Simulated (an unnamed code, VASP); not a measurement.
**Two plane-wave programs on K**

```
K
1.0
     4.66960    0.00000    0.00000
    -2.33480    4.04399    0.00000
     0.00000    0.00000   14.85322
K
4
Direct
  0.00000 0.00000 0.00000
  0.33333 0.66667 0.25000
  0.00000 0.00000 0.50000
  0.66667 0.33333 0.75000
```

Alike in both runs: task relaxation of cell and atoms; functional PBEsol; k mesh 12 × 12 × 4; occupations gaussian, width 0.1 eV; no spin polarisation.

```csv
,VASP,unnamed code
version,VASP 6.6.1,unnamed code
potentials or method,"VASP PAW PBE potentials, release 64 (K_sv)","scalar-relativistic, plane waves, PAW"
plane-wave cutoff (eV),600,420
valence electrons in the cell,36,36
```

The unnamed code gave:

```
gap on the k mesh at the Fermi level, each at its own relaxed structure (eV)  : none
relaxed volume (Å³/atom)                                                      : 71.20
relaxed length of the cell vector where the two differ most in proportion (Å) : 4.666
```

Problem. Estimate VASP's values.

Solution. gap on the k mesh at the Fermi level, each at its own relaxed structure (eV): none; relaxed volume (Å³/atom): 71.37; relaxed length of the cell vector where the two differ most in proportion (Å): 4.673.

VASP's potentials were made for PBE, not for PBEsol. A gap of «none» marks a metal or a gap that the smearing closes.

Time and hardware:

|  | VASP | unnamed code |
| --- | --- | --- |
| wall time | not given | 23 s |
| run on | 1 core | 1 thread |
| processor | Intel Xeon 8259CL | AMD EPYC 9R45 (Zen 5) |
| launch command | `mpirun -np 1 vasp_std > vasp.out` | `dft run input.yaml --threads 1 --pin off --max-ram 2560MiB --backend cpu --events-out ev --progress --plain --runs-dir out` |

Each run was timed once on a host shared with other jobs, which can slow it. The unnamed code's time covers its whole relaxation, of 4 steps. The unnamed code was a development build.
